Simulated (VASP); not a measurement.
# GdO (P-6m2) in VASP: notebook, part 2 of 2

VASP 6.6.1. The steps go on from the part before.

## (4) Relaxation of cell and atoms, PBE, collinear spin, ferromagnetic start

Contents of INCAR:

```
SYSTEM = GdO
PREC = Accurate ; ENCUT = 600
EDIFF = 1E-7 ; ISMEAR = 0
SIGMA = 0.1 ; LREAL = .FALSE.
LASPH = .TRUE. ; NELM = 150
ALGO = Normal ; ISIF = 3
LWAVE = .FALSE. ; LCHARG = .FALSE.
ISPIN = 2 ; MAGMOM = 7 0
LORBIT = 11 ; LMAXMIX = 6
GGA = PE ; IBRION = 2
NSW = 90 ; EDIFFG = -0.04
```

Contents of KPOINTS:

```
Automatic mesh
0
G
  6 6 6
  0 0 0
```

Contents of POSCAR:

```
GdO
1.0
    3.2750311500      0.0000000000      0.0000000000
   -1.6375155800      2.8362601800      0.0000000000
    0.0000000000      0.0000000000      3.1883900600
Gd O
1 1
Direct
    0.6666666700      0.3333333300      0.5000000000
    0.0000000000      0.0000000000      0.0000000000
```

Potentials or basis: VASP PAW PBE potentials, release 64 (Gd, O).

Command:

```bash
$ cat potpaw_PBE.64/Gd/POTCAR potpaw_PBE.64/O/POTCAR > POTCAR
$ mpirun -np 1 vasp_std > vasp.out
```

OUTCAR:

```text
SYSTEM = GdO
   PREC = Accurate
   ENCUT = 600
   EDIFF = 1E-7
   ISMEAR = 0
   LREAL = .FALSE.
   LASPH = .TRUE.
   NELM = 150
   ISIF = 3
   ISPIN = 2
   LORBIT = 11
   GGA = PE
   IBRION = 2
   NSW = 90
   EDIFFG = -0.04

 ion  position               nearest neighbor table
   1  0.667  0.333  0.500-   2 2.47   2 2.47   2 2.47   2 2.47   2 2.47   2 2.47
   2  0.000  0.000  0.000-   1 2.47   1 2.47   1 2.47   1 2.47   1 2.47   1 2.47

  LATTYP: Found a hexagonal cell.
 ALAT       =     3.2750311500
 C/A-ratio  =     0.9735449570

  Lattice vectors:

 A1 = (   3.2750311500,   0.0000000000,   0.0000000000)
 A2 = (  -1.6375155800,   2.8362601800,   0.0000000000)
 A3 = (   0.0000000000,   0.0000000000,   3.1883900600)

Analysis of symmetry for initial positions (statically):
=====================================================================
 Subroutine PRICEL returns:
 Original cell was already a primitive cell.

 Routine SETGRP: Setting up the symmetry group for a
 hexagonal supercell.

 Subroutine GETGRP returns: Found 12 space group operations
 (whereof 12 operations were pure point group operations)
 out of a pool of 24 trial point group operations.

The static configuration has the point symmetry D_3h.

Analysis of symmetry for dynamics (positions and initial velocities):
=====================================================================
 Subroutine PRICEL returns:
 Original cell was already a primitive cell.

 Routine SETGRP: Setting up the symmetry group for a
 hexagonal supercell.

 Subroutine GETGRP returns: Found 12 space group operations
 (whereof 12 operations were pure point group operations)
 out of a pool of 24 trial point group operations.

The dynamic configuration has the point symmetry D_3h.

Analysis of structural, dynamic, and magnetic symmetry:
=====================================================================
 Subroutine PRICEL returns:
 Original cell was already a primitive cell.

 Routine SETGRP: Setting up the symmetry group for a
 hexagonal supercell.

 Subroutine GETGRP returns: Found 12 space group operations
 (whereof 12 operations were pure point group operations)
 out of a pool of 24 trial point group operations.

The overall configuration has the point symmetry D_3h.

 Subroutine INISYM returns: Found 12 space group operations
 (whereof 12 operations are pure point group operations),
 and found     1 'primitive' translations

----------------------------------------------------------------------------------------

                                     Primitive cell

  volume of cell :      29.6164

  direct lattice vectors                    reciprocal lattice vectors
     3.275031150  0.000000000  0.000000000     0.305340607  0.176288482  0.000000000
    -1.637515580  2.836260180  0.000000000     0.000000000  0.352576963  0.000000000
     0.000000000  0.000000000  3.188390060     0.000000000  0.000000000  0.313637912
[... 65 lines left out ...]
 [... further k-points ...]
   k-points           NKPTS =     28   k-points in BZ     NKDIM =     28   number of bands    NBANDS=     20
   number of dos      NEDOS =    301   number of ions     NIONS =      2
   total plane-waves  NPLWV =  21952
   dimension x,y,z NGX =    28 NGY =   28 NGZ =   28
   dimension x,y,z NGXF=    56 NGYF=   56 NGZF=   56
   ions per type =               1   1
   NGX,Y,Z   is equivalent  to a cutoff of  14.21, 14.21, 14.60 a.u.
   NGXF,Y,Z  is equivalent  to a cutoff of  28.43, 28.43, 29.20 a.u.
 SYSTEM =  GdO
   PREC   = accura    normal or accurate (medium, high low for compatibility)
   ISTART =      0    job   : 0-new  1-cont  2-samecut
   ICHARG =      2    charge: 1-file 2-atom 10-const
   ISPIN  =      2    spin polarized calculation?
   LNONCOLLINEAR =      F non collinear calculations
   LSORBIT =      F    spin-orbit coupling
   LASPH  =      T    aspherical Exc in radial PAW
   ENCUT  =  600.0 eV  44.10 Ry    6.64 a.u.   6.54  6.54  6.37*2*pi/ulx,y,z
   NELM   =    150;   NELMIN=  2; NELMDL= -5     # of ELM steps
   EDIFF  = 0.1E-06   stopping-criterion for ELM
   LREAL  =      F    real-space projection
   EDIFFG = -.4E-01   stopping-criterion for IOM
   NSW    =     90    number of steps for IOM
   IBRION =      2    ionic relax: 0-MD 1-quasi-New 2-CG
   NFREE  =      1    steps in history (QN), initial steepest desc. (CG)
   ISIF   =      3    stress and relaxation
   ISYM   =      2    0-nonsym 1-usesym 2-fastsym
   POTIM  = 0.5000    time-step for ionic-motion
   TEBEG  =    0.0;   TEEND  =   0.0 temperature during run
   PSTRESS=    0.0 pullay stress
   NELECT =      24.0000    total number of electrons
   NUPDOWN=      -1.0000    fix difference up-down
   EMIN   =  10.00;   EMAX   =-10.00  energy-range for DOS
   EFERMI =   0.00;   METHOD = LEGACY
   ISMEAR =     0;   SIGMA  =   0.10  broadening in eV -4-tet -1-fermi 0-gaus
   EFERMI_NEDOS =   21; number of points for ismear=-14 and -15
   IALGO  =     38    algorithm
   IMIX   =      4    mixing-type and parameters
     AMIX     =   0.40;   BMIX     =  1.00
     AMIX_MAG =   1.60;   BMIX_MAG =  1.00
  volume/ion in A,a.u.               =      14.81        99.93
  Fermi-wavevector in a.u.,A,eV,Ry     =   1.526280  2.884251 31.695196  2.329531
  Thomas-Fermi vector in A             =   2.634335
   LORBIT       =     11    0 simple, 1 ext, 2 COOP (PROOUT), +10 PAW based schemes
   GGA     = PE    functional components
   LHFCALC =     F    Hartree Fock is set to
   AEXX    =    0.0000 exact exchange contribution
   IVDW    =     0    specifies the selected vdW correction
   LEPSILON=     F    determine dielectric tensor
   LRPA    =     F    only Hartree local field effects (RPA)
 conjugate gradient relaxation of ions
 spin polarized calculation
 Gauss-broadening in eV      SIGMA  =   0.10
  energy-cutoff  :      600.00
  volume of cell :       29.62
 maximum number of plane-waves:      1009
 NGX is ok and might be reduce to    28
   NGX = 13   NGY = 13   NGZ = 13

--------------------------------------- Ionic step        1  -------------------------------------------

 number of electron      24.0000003 magnetization       7.5270283

 Free energy of the ion-electron system (eV)
  ---------------------------------------------------
  ext. energy  EPLUGINS =         0.00000000
  ---------------------------------------------------
  free energy    TOTEN  =       -21.70833374 eV

  energy without entropy =      -21.69922893  energy(sigma->0) =      -21.70378133

------------------------ aborting loop because EDIFF is reached ----------------------------------------

  FORCE on cell =-STRESS in cart. coord.  units (eV):
  Direction    XX          YY          ZZ          XY          YZ          ZX
  --------------------------------------------------------------------------------------
  -------------------------------------------------------------------------------------
  Total        1.0027980      1.0027980      0.4607452     -0.0000000     -0.0000000      0.0000000
  in kB       54.2489170     54.2489172     24.9251897     -0.0000001     -0.0000000      0.0000000
  external PRESSURE =      44.4743413 kB  Pullay stress =       0.0000000 kB
[... 95 lines left out ...]
--------------------------------------- Ionic step        4  -------------------------------------------

 number of electron      24.0000000 magnetization       7.5671087

 Free energy of the ion-electron system (eV)
  ---------------------------------------------------
  ext. energy  EPLUGINS =         0.00000000
  ---------------------------------------------------
  free energy    TOTEN  =       -21.72610554 eV

  energy without entropy =      -21.71541460  energy(sigma->0) =      -21.72076007

 E-fermi :   5.6188     XC(G=0): -11.5154

 val. band max:        5.6109640336   @ k =   0.5000   0.0000   0.1667
 cond. band min:       5.6375647938   @ k =   0.1667   0.0000   0.0000
 fundamental gap:      0.0266007602
 Fermi energy:         5.6188235963

 spin component 1

 k-point     1 :       0.0000    0.0000    0.0000
  band No.  band energies     occupation
      1     -39.9524      1.00000
      2     -16.9504      1.00000
      3     -16.8761      1.00000
      4     -16.8761      1.00000
      5     -14.0149      1.00000
      6       0.3666      1.00000
[... 541 lines left out ...]
     19      10.6296      0.00000
     20      10.6854      0.00000

 [... further k-points ...]

 spin component 2

 k-point     1 :       0.0000    0.0000    0.0000
  band No.  band energies     occupation
      1     -36.7403      1.00000
      2     -14.5852      1.00000
      3     -14.4446      1.00000
      4     -14.4446      1.00000
      5     -13.9677      1.00000
      6       0.9244      1.00000
[... 572 lines left out ...]
  FREE ENERGIE OF THE ION-ELECTRON SYSTEM (eV)
  ---------------------------------------------------
  free  energy   TOTEN  =       -21.7261055353 eV

  energy  without entropy=      -21.7154145982  energy(sigma->0) =      -21.72076007

 reached required accuracy - stopping structural energy minimisation

 total charge

# of ion       s       p       d       f       tot
--------------------------------------------------
    1        2.028   5.612   0.622   7.040  15.301
    2        1.552   3.414   0.000   0.000   4.966
--------------------------------------------------
tot          3.580   9.025   0.622   7.040  20.267

 magnetization (x)

# of ion       s       p       d       f       tot
--------------------------------------------------
    1        0.006  -0.064   0.275   6.775   6.992
    2       -0.000  -0.021   0.000   0.000  -0.021
--------------------------------------------------
tot          0.006  -0.086   0.275   6.775   6.971
```

OSZICAR:

```text
N       E                     dE             d eps       ncg     rms          rms(c)
DAV:   1     0.140910482089E+03    0.14091E+03   -0.91002E+03  2924   0.657E+03
DAV:   2     0.334460380887E+01   -0.13757E+03   -0.12160E+03  2904   0.435E+02
[... 76 lines left out ...]
DAV:   6    -0.217261000236E+02    0.51803E-05   -0.16232E-04  3864   0.581E-01    0.235E-01
DAV:   7    -0.217261038978E+02   -0.38743E-05   -0.17429E-05  3856   0.507E-02    0.194E-01
DAV:   8    -0.217261048453E+02   -0.94742E-06   -0.79065E-06  3388   0.113E-01    0.951E-02
DAV:   9    -0.217261051298E+02   -0.28450E-06   -0.13152E-05  3560   0.203E-01    0.518E-02
DAV:  10    -0.217261054789E+02   -0.34910E-06   -0.28833E-06  3928   0.418E-02    0.266E-02
DAV:  11    -0.217261055353E+02   -0.56385E-07   -0.53230E-07  2476   0.516E-02
   4 F= -.21726106E+02 E0= -.21720760E+02  d E =-.540279E-03  mag=     7.5672
```

CONTCAR:

```text
GdO
   1.00000000000000
     3.3320133175829847   -0.0000000001007907    0.0000000000000000
    -1.6660066639657747    2.8856081850493802   -0.0000000000000000
     0.0000000000000000   -0.0000000000000000    3.1977241329417159
  Gd              O
     1     1
Direct
     0.6666666699999979    0.3333333300000021    0.5000000000000000
     1.0000000000000000    1.0000000000000000    0.0000000000000000

  0.00000000E+00  0.00000000E+00  0.00000000E+00
  0.00000000E+00  0.00000000E+00  0.00000000E+00
```

Wall time 9.5 min (1 thread of AMD EPYC 7R13, shared host); peak memory 0.18 GiB.

Results:

* Free energy: -21.7261 eV
* Relaxed volume: 15.37 Å³/atom
* Relaxed cell: a = 3.332 Å, b = 3.332 Å, c = 3.198 Å, α = 90.00°, β = 90.00°, γ = 120.00°
* Space group after relaxing (to 0.05 Å): P-6m2 (No. 187)
* Energy gained by relaxing: 8.9 meV/atom
* Ionic steps: 4
* Pressure after relaxing: -0.1 GPa
* Net moment: 7.57 μB per cell
* Site moments: Gd +6.99; O -0.02 μB
* Valence electrons inside the program's atomic spheres: Gd 15.30; O 4.97

Step by step:
```
step  energy change (eV)  largest force (eV/Å)  pressure (GPa)  volume (Å³)
   1              0.0000                0.0000            4.45        29.62
   2             -0.0128                0.0000           -2.32        31.41
   3             -0.0172                0.0000           -0.18        30.79
   4             -0.0178                0.0000           -0.05        30.75
```

Final structure:
```xyz
2
Lattice="3.3320 0.0000 0.0000 -1.6660 2.8856 0.0000 0.0000 0.0000 3.1977" Properties=species:S:1:pos:R:3 pbc="T T T"
Gd    1.6660    0.9619    1.5989
O     1.6660    2.8856    0.0000
```

Caveat: the k points lie up to 0.36 Å⁻¹ apart in the final cell; spin-orbit coupling is left out, which moves the levels of the heavy elements; a cell with one magnetic atom can't hold antiferromagnetic order, which such compounds often take; without U or exact exchange the f levels are misplaced, which can close gaps and shift moments and volumes.

## (5) Summary

| task | cell | cutoff (eV) | gap on the mesh (eV) | pressure (GPa) | moment (μB) |
| --- | --- | --- | --- | --- | --- |
| single point | a = 3.275, b = 3.275, c = 3.188 Å, angles 90.0, 90.0, 120.0°, 2 atoms | 520 | none | 4.5 | 7.52 |
| single point | a = 3.331, b = 3.331, c = 3.192 Å, angles 90.0, 90.0, 120.0°, 2 atoms | 520 | none | 0.6 | 7.56 |
| relaxation of cell and atoms | relaxed from a = 3.275, b = 3.275, c = 3.188 Å, angles 90.0, 90.0, 120.0°, 2 atoms | 600 | none | -0.1 | 7.57 |

Alike in all rows: level PBE; potentials or basis VASP PAW PBE potentials, release 64 (Gd, O); spin collinear, ferromagnetic start; k mesh 6 × 6 × 6; smearing gaussian 0.1 eV.

Caveats: all runs use coarse meshes; spin-orbit coupling is left out, which moves the levels of the heavy elements; a cell with one magnetic atom can't hold antiferromagnetic order, which such compounds often take; without U or exact exchange the f levels are misplaced, which can close gaps and shift moments and volumes.

Absolute energies hang on the potentials; compare differences alone.
